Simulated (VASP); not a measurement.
# Zn15S16 (a cell with a defect) in VASP: relaxation of the atoms with PBE

Aim: the relaxation of the atoms of Zn15S16 (a cell with a defect) with PBE.

Everything below comes from runs of VASP 6.6.1. Logs are shortened: lines on timing, memory, paths and dates and some standing lists are left out, and cuts for length are marked.

**1. The cell of the first run**

The cell holds a defect, 31 atoms: a = 9.426 Å, b = 9.426 Å, c = 9.426 Å, α = 109.47°, β = 109.47°, γ = 109.47°.

**2. Relaxation of the atoms, PBE (atoms taken out)**

File INCAR:

```
  PREC = Accurate
  ENCUT = 520
  EDIFF = 1E-6
  ISMEAR = 0
  SIGMA = 0.02
  LREAL = Auto
  LASPH = True
  NELM = 60
  ALGO = Normal
  ISIF = 2
  LWAVE = False
  LCHARG = False
  GGA = PE
  IBRION = 2
  NSW = 80
  EDIFFG = -0.02
  NELECT = 278.0
  LUSENCCL = False
```

File KPOINTS:

```
Automatic mesh
0
Gamma
  2 2 2
  0.5 0.5 0.5
```

File POSCAR:

```
Zn15S16
1.0
   -5.4423087611     -5.4423087611      5.4423087611
    5.4423087611     -5.4423087611     -5.4423087611
    5.4423087611      5.4423087611      5.4423087611
Zn S
15 16
Direct
    0.2500000000      0.0000000000      0.7500000000
    0.5000000000      0.7500000000      0.7500000000
    0.2500000000      0.7500000000      0.0000000000
    0.0000000000      0.7500000000      0.2500000000
    0.7500000000      0.0000000000      0.2500000000
    0.5000000000      0.0000000000      0.5000000000
    0.0000000000      0.2500000000      0.7500000000
    0.7500000000      0.5000000000      0.7500000000
    0.5000000000      0.5000000000      0.0000000000
    0.2500000000      0.5000000000      0.2500000000
    0.0000000000      0.5000000000      0.5000000000
    0.7500000000      0.7500000000      0.5000000000
    0.7500000000      0.2500000000      0.0000000000
    0.5000000000      0.2500000000      0.2500000000
    0.2500000000      0.2500000000      0.5000000000
    0.2500000000      0.7500000000      0.7500000000
    0.0000000000      0.7500000000      1.0000000000
    0.5000000000      0.5000000000      0.7500000000
    0.2500000000      0.5000000000      1.0000000000
    0.0000000000      0.5000000000      0.2500000000
    0.7500000000      0.7500000000      0.2500000000
    0.5000000000      0.7500000000      0.5000000000
    0.0000000000      0.0000000000      0.7500000000
    0.7500000000      0.2500000000      0.7500000000
    0.5000000000      0.2500000000      1.0000000000
    0.2500000000      0.2500000000      0.2500000000
    0.0000000000      0.2500000000      0.5000000000
    0.7500000000      0.5000000000      0.5000000000
    0.7500000000      0.0000000000      1.0000000000
    0.5000000000      0.0000000000      0.2500000000
    0.2500000000      0.0000000000      0.5000000000
```

Potentials or basis: VASP PAW PBE potentials, release 64 (Zn, S).

On the command line:

```
$ cat potpaw_PBE.64/Zn/POTCAR potpaw_PBE.64/S/POTCAR > POTCAR
$ mpirun -np 1 vasp_std > vasp.out
```

OUTCAR:

```text
PREC = Accurate
   ENCUT = 520
   EDIFF = 1E-6
   ISMEAR = 0
   LREAL = Auto
   LASPH = True
   NELM = 60
   ISIF = 2
   GGA = PE
   IBRION = 2
   NSW = 80
   EDIFFG = -0.02
   NELECT = 278.0

 ion  position               nearest neighbor table
   1  0.250  0.000  0.750-  16 2.36  23 2.36  25 2.36  31 2.36
   2  0.500  0.750  0.750-  16 2.36  18 2.36  22 2.36  29 2.36
   3  0.250  0.750  0.000-  16 2.36  17 2.36  19 2.36  30 2.36
   4  0.000  0.750  0.250-  17 2.36  20 2.36  21 2.36  31 2.36
   5  0.750  0.000  0.250-  21 2.36  27 2.36  29 2.36  30 2.36
   6  0.500  0.000  0.500-  22 2.36  24 2.36  30 2.36  31 2.36
[... 8 lines left out ...]
  15  0.250  0.250  0.500-  18 2.36  26 2.36  27 2.36  31 2.36
  16  0.250  0.750  0.750-   1 2.36   2 2.36   3 2.36  11 2.36
  17  0.000  0.750  0.000-   3 2.36   4 2.36   8 2.36
  18  0.500  0.500  0.750-   2 2.36   8 2.36   9 2.36  15 2.36
  19  0.250  0.500  0.000-   3 2.36   7 2.36   9 2.36  10 2.36
  20  0.000  0.500  0.250-   4 2.36  10 2.36  11 2.36  13 2.36
  21  0.750  0.750  0.250-   4 2.36   5 2.36   9 2.36  12 2.36
  22  0.500  0.750  0.500-   2 2.36   6 2.36  10 2.36  12 2.36
  23  0.000  0.000  0.750-   1 2.36   7 2.36  12 2.36
  24  0.750  0.250  0.750-   6 2.36   7 2.36   8 2.36  13 2.36
  25  0.500  0.250  0.000-   1 2.36   9 2.36  13 2.36  14 2.36
  26  0.250  0.250  0.250-  10 2.36  14 2.36  15 2.36
  27  0.000  0.250  0.500-   5 2.36   7 2.36  11 2.36  15 2.36
  28  0.750  0.500  0.500-   8 2.36  11 2.36  12 2.36  14 2.36
  29  0.750  0.000  0.000-   2 2.36   5 2.36  13 2.36
  30  0.500  0.000  0.250-   3 2.36   5 2.36   6 2.36  14 2.36
  31  0.250  0.000  0.500-   1 2.36   4 2.36   6 2.36  15 2.36

  LATTYP: Found a body centered cubic cell.
 ALAT       =    10.8846175222

  Lattice vectors:

 A1 = (  -5.4423087611,  -5.4423087611,   5.4423087611)
 A2 = (   5.4423087611,  -5.4423087611,  -5.4423087611)
 A3 = (   5.4423087611,   5.4423087611,   5.4423087611)

Analysis of symmetry for initial positions (statically):
=====================================================================
 Subroutine PRICEL returns:
 Original cell was already a primitive cell.

 Routine SETGRP: Setting up the symmetry group for a
 body centered cubic supercell.

 Subroutine GETGRP returns: Found 24 space group operations
 (whereof 24 operations were pure point group operations)
 out of a pool of 48 trial point group operations.

The static configuration has the point symmetry T_d .

Analysis of symmetry for dynamics (positions and initial velocities):
=====================================================================
 Subroutine PRICEL returns:
 Original cell was already a primitive cell.

 Routine SETGRP: Setting up the symmetry group for a
 body centered cubic supercell.

 Subroutine GETGRP returns: Found 24 space group operations
 (whereof 24 operations were pure point group operations)
 out of a pool of 48 trial point group operations.

The dynamic configuration has the point symmetry T_d .

 Subroutine INISYM returns: Found 24 space group operations
 (whereof 24 operations are pure point group operations),
 and found     1 'primitive' translations

----------------------------------------------------------------------------------------

                                     Primitive cell

  volume of cell :     644.7770

  direct lattice vectors                    reciprocal lattice vectors
    -5.442308761 -5.442308761  5.442308761     0.000000000 -0.091872773  0.091872773
     5.442308761 -5.442308761 -5.442308761     0.091872773 -0.091872773  0.000000000
     5.442308761  5.442308761  5.442308761     0.091872773  0.000000000  0.091872773

  length of vectors
     9.426355285  9.426355285  9.426355285     0.129927722  0.129927722  0.129927722

  position of ions in fractional coordinates (direct lattice)
     0.250000000  0.000000000  0.750000000
     0.500000000  0.750000000  0.750000000
     0.250000000  0.750000000  0.000000000
     0.000000000  0.750000000  0.250000000
     0.750000000  0.000000000  0.250000000
     0.500000000  0.000000000  0.500000000
[... 23 lines left out ...]
     0.500000000  0.000000000  0.250000000
     0.250000000  0.000000000  0.500000000

  ion indices of the primitive-cell ions
   primitive index   ion index
                 1           1
                 2           2
                 3           3
                 4           4
                 5           5
                 6           6
[... 23 lines left out ...]
                30          30
                31          31

----------------------------------------------------------------------------------------

 KPOINTS: Automatic mesh

Automatic generation of k-mesh.
 Grid dimensions read from file:
 generate k-points for:    2    2    2

 Generating k-lattice:

  Cartesian coordinates                     Fractional coordinates (reciprocal lattice)
     0.000000000 -0.045936387  0.045936387     0.500000000  0.000000000  0.000000000
     0.045936387 -0.045936387  0.000000000     0.000000000  0.500000000  0.000000000
     0.045936387  0.000000000  0.045936387     0.000000000  0.000000000  0.500000000

  Length of vectors
     0.064963861  0.064963861  0.064963861

  Shift w.r.t. Gamma in fractional coordinates (k-lattice)
     0.500000000  0.500000000  0.500000000

 Subroutine IBZKPT returns following result:
 ===========================================

 Found      2 irreducible k-points:

 Following reciprocal coordinates:
            Coordinates               Weight
  0.250000  0.250000  0.250000      2.000000
 -0.250000  0.250000  0.250000      6.000000
   k-points           NKPTS =      2   k-points in BZ     NKDIM =      2   number of bands    NBANDS=    166
   number of dos      NEDOS =    301   number of ions     NIONS =     31
   total plane-waves  NPLWV = 343000
   dimension x,y,z NGX =    70 NGY =   70 NGZ =   70
   dimension x,y,z NGXF=   140 NGYF=  140 NGZF=  140
   ions per type =              15  16
   NGX,Y,Z   is equivalent  to a cutoff of  12.35, 12.35, 12.35 a.u.
   NGXF,Y,Z  is equivalent  to a cutoff of  24.69, 24.69, 24.69 a.u.
 SYSTEM =  unknown system
   PREC   = accura    normal or accurate (medium, high low for compatibility)
   ISTART =      0    job   : 0-new  1-cont  2-samecut
   ICHARG =      2    charge: 1-file 2-atom 10-const
   ISPIN  =      1    spin polarized calculation?
   LNONCOLLINEAR =      F non collinear calculations
   LSORBIT =      F    spin-orbit coupling
   LASPH  =      T    aspherical Exc in radial PAW
   ENCUT  =  520.0 eV  38.22 Ry    6.18 a.u.  17.53 17.53 17.53*2*pi/ulx,y,z
   NELM   =     60;   NELMIN=  2; NELMDL= -5     # of ELM steps
   EDIFF  = 0.1E-05   stopping-criterion for ELM
   LREAL  =      T    real-space projection
   EDIFFG = -.2E-01   stopping-criterion for IOM
   NSW    =     80    number of steps for IOM
   IBRION =      2    ionic relax: 0-MD 1-quasi-New 2-CG
   NFREE  =      1    steps in history (QN), initial steepest desc. (CG)
   ISIF   =      2    stress and relaxation
   ISYM   =      2    0-nonsym 1-usesym 2-fastsym
   POTIM  = 0.5000    time-step for ionic-motion
   TEBEG  =    0.0;   TEEND  =   0.0 temperature during run
   PSTRESS=    0.0 pullay stress
   NELECT =     278.0000    total number of electrons
   NUPDOWN=      -1.0000    fix difference up-down
   EMIN   =  10.00;   EMAX   =-10.00  energy-range for DOS
   EFERMI =   0.00;   METHOD = LEGACY
   ISMEAR =     0;   SIGMA  =   0.02  broadening in eV -4-tet -1-fermi 0-gaus
   EFERMI_NEDOS =   21; number of points for ismear=-14 and -15
   IALGO  =     38    algorithm
   IMIX   =      4    mixing-type and parameters
     AMIX     =   0.40;   BMIX     =  1.00
     AMIX_MAG =   1.60;   BMIX_MAG =  1.00
  volume/ion in A,a.u.               =      20.80       140.36
  Fermi-wavevector in a.u.,A,eV,Ry     =   1.236763  2.337144 20.811246  1.529583
  Thomas-Fermi vector in A             =   2.371358
   LORBIT       =      0    0 simple, 1 ext, 2 COOP (PROOUT), +10 PAW based schemes
   GGA     = PE    functional components
   LHFCALC =     F    Hartree Fock is set to
   AEXX    =    0.0000 exact exchange contribution
   IVDW    =     0    specifies the selected vdW correction
   LEPSILON=     F    determine dielectric tensor
   LRPA    =     F    only Hartree local field effects (RPA)
 conjugate gradient relaxation of ions
 non-spin polarized calculation
 Gauss-broadening in eV      SIGMA  =   0.02
  energy-cutoff  :      520.00
  volume of cell :      644.78
 maximum number of plane-waves:     17388
 NGX is ok and might be reduce to    70

--------------------------------------- Ionic step        1  -------------------------------------------

 number of electron     278.0000345 magnetization

 Free energy of the ion-electron system (eV)
  ---------------------------------------------------
  ext. energy  EPLUGINS =         0.00000000
  ---------------------------------------------------
  free energy    TOTEN  =      -100.76958914 eV

  energy without entropy =     -100.76958914  energy(sigma->0) =     -100.76958914

------------------------ aborting loop because EDIFF is reached ----------------------------------------

  FORCE on cell =-STRESS in cart. coord.  units (eV):
  Direction    XX          YY          ZZ          XY          YZ          ZX
  --------------------------------------------------------------------------------------
  -------------------------------------------------------------------------------------
  Total       14.4292923     14.4292923     14.4292923      0.0000000      0.0000000     -0.0000000
  in kB       35.8546997     35.8546997     35.8546997      0.0000000      0.0000000     -0.0000000
  external PRESSURE =      35.8546997 kB  Pullay stress =       0.0000000 kB
[... 440 lines left out ...]
  energy  without entropy=     -101.0736105432  energy(sigma->0) =     -101.07361054

--------------------------------------- Ionic step        8  -------------------------------------------

 number of electron     278.0000068 magnetization

 Free energy of the ion-electron system (eV)
  ---------------------------------------------------
  ext. energy  EPLUGINS =         0.00000000
  ---------------------------------------------------
  free energy    TOTEN  =      -101.07473495 eV

  energy without entropy =     -101.07473495  energy(sigma->0) =     -101.07473495

 E-fermi :   1.8012     XC(G=0):  -9.4434

 val. band max:        1.6962086934   @ k =   0.2500   0.2500   0.2500
 cond. band min:       4.9691909871   @ k =  -0.2500   0.2500   0.2500
 fundamental gap:      3.2729822937
 Fermi energy:         1.8011788958

 k-point     1 :       0.2500    0.2500    0.2500
  band No.  band energies     occupation
      1     -10.8725      2.00000
      2     -10.8725      2.00000
      3     -10.8725      2.00000
      4     -10.6601      2.00000
      5     -10.2881      2.00000
      6     -10.2881      2.00000
[... 143 lines left out ...]
    150       6.0080      0.00000
    151       6.0080      0.00000

 k-point     2 :      -0.2500    0.2500    0.2500
  band No.  band energies     occupation
      1     -11.0813      2.00000
      2     -10.6858      2.00000
      3     -10.6124      2.00000
      4     -10.6124      2.00000
      5     -10.5615      2.00000
      6     -10.3955      2.00000
[... 143 lines left out ...]
    150       6.3920      0.00000
    151       6.3920      0.00000
 [bands above 151 left out]

------------------------ aborting loop because EDIFF is reached ----------------------------------------

  FORCE on cell =-STRESS in cart. coord.  units (eV):
  Direction    XX          YY          ZZ          XY          YZ          ZX
  --------------------------------------------------------------------------------------
  -------------------------------------------------------------------------------------
  Total       13.8739384     13.8739384     13.8739384     -0.0000000      0.0000000     -0.0000000
  in kB       34.4747259     34.4747259     34.4747259     -0.0000000      0.0000000     -0.0000000
  external PRESSURE =      34.4747259 kB  Pullay stress =       0.0000000 kB
[... 46 lines left out ...]
  FREE ENERGIE OF THE ION-ELECTRON SYSTEM (eV)
  ---------------------------------------------------
  free  energy   TOTEN  =      -101.0747349547 eV

  energy  without entropy=     -101.0747349547  energy(sigma->0) =     -101.07473495

 reached required accuracy - stopping structural energy minimisation
```

It took 3.4 min on 1 × NVIDIA H100 80GB with 1 thread of Intel Xeon 8481C, shared host; peak memory 1.5 GiB.

What came out:

```yaml
Free_energy: -101.0747 eV
Energy_gained_by_relaxing: 9.8 meV/atom
Ionic_steps: 8
Largest_force_after_relaxing: 0.013 eV/Å
```

Forces on the atoms (eV/Å):
```
Zn   0.004  0.004  0.006
Zn  -0.006 -0.004  0.004
Zn   0.004 -0.006 -0.004
Zn   0.006 -0.004 -0.004
Zn  -0.004 -0.004  0.006
Zn   0.000  0.000  0.000
Zn   0.006  0.004  0.004
Zn   0.004 -0.004 -0.006
Zn   0.000  0.000  0.000
Zn  -0.004  0.004 -0.006
Zn   0.000  0.000  0.000
Zn   0.004  0.006  0.004
Zn  -0.004 -0.006  0.004
Zn  -0.006  0.004 -0.004
Zn  -0.004  0.006 -0.004
S    0.013 -0.002  0.002
S    0.002 -0.002 -0.002
S   -0.002 -0.013 -0.002
S    0.002  0.013 -0.002
S   -0.013 -0.002 -0.002
S    0.002 -0.013  0.002
S   -0.002  0.002  0.013
S    0.002  0.002  0.002
S    0.002 -0.002  0.013
S   -0.002  0.013  0.002
S   -0.002  0.002 -0.002
S   -0.013  0.002  0.002
S    0.013  0.002 -0.002
S   -0.002 -0.002  0.002
S   -0.002 -0.002 -0.013
S    0.002  0.002 -0.013
```

Step by step:
```
step  energy change (eV)  largest force (eV/Å)  pressure (GPa)
   1              0.0000                0.6301            3.59
   2             -0.1902                0.3349            3.68
   3             -0.2449                0.2057            3.82
   4             -0.2652                0.1911            3.77
   5             -0.2847                0.1692            3.69
   6             -0.2987                0.0865            3.58
   7             -0.3040                0.0401            3.45
   8             -0.3051                0.0135            3.45
```

Final structure:
```cif
data_structure
_symmetry_space_group_name_H-M 'P 1'
_symmetry_Int_Tables_number 1
_cell_length_a 9.4264
_cell_length_b 9.4264
_cell_length_c 9.4264
_cell_angle_alpha 109.471
_cell_angle_beta 109.471
_cell_angle_gamma 109.471
_cell_volume 644.78
loop_
_atom_site_label
_atom_site_type_symbol
_atom_site_fract_x
_atom_site_fract_y
_atom_site_fract_z
_atom_site_occupancy
Zn1 Zn 0.24020 0.00000 0.74758 1
Zn2 Zn 0.50738 0.75980 0.75980 1
Zn3 Zn 0.24020 0.74758 0.00000 1
Zn4 Zn 0.00000 0.74758 0.24020 1
Zn5 Zn 0.74758 0.00000 0.24020 1
Zn6 Zn 0.50000 0.00000 0.50000 1
Zn7 Zn 0.00000 0.24020 0.74758 1
Zn8 Zn 0.75980 0.50738 0.75980 1
Zn9 Zn 0.50000 0.50000 0.00000 1
Zn10 Zn 0.25242 0.49262 0.25242 1
Zn11 Zn 0.00000 0.50000 0.50000 1
Zn12 Zn 0.75980 0.75980 0.50738 1
Zn13 Zn 0.74758 0.24020 0.00000 1
Zn14 Zn 0.49262 0.25242 0.25242 1
Zn15 Zn 0.25242 0.25242 0.49262 1
S1 S 0.24925 0.75021 0.75021 1
S2 S 0.00000 0.75651 0.00000 1
S3 S 0.50096 0.50096 0.75075 1
S4 S 0.24979 0.49904 0.00000 1
S5 S 0.00000 0.49904 0.24979 1
S6 S 0.75021 0.75021 0.24925 1
S7 S 0.50096 0.75075 0.50096 1
S8 S 0.00000 0.00000 0.75651 1
S9 S 0.75021 0.24925 0.75021 1
S10 S 0.49904 0.24979 0.00000 1
S11 S 0.24349 0.24349 0.24349 1
S12 S 0.00000 0.24979 0.49904 1
S13 S 0.75075 0.50096 0.50096 1
S14 S 0.75651 0.00000 0.00000 1
S15 S 0.49904 0.00000 0.24979 1
S16 S 0.24979 0.00000 0.49904 1
```

Levels at points of the mesh, in eV from the Fermi level:
```
           k point  band 137  band 138  band 139  band 140  band 141  band 142
(0.25, 0.25, 0.25)     -0.10     -0.10     -0.10      3.32      3.32      3.32
```

Caveat: the cell carries a net charge on a neutralising background, which shifts energy and pressure; the cell differs from its parent crystal (atoms taken out); the cell is charged against a uniform background, so pressure and absolute levels hang on convention.
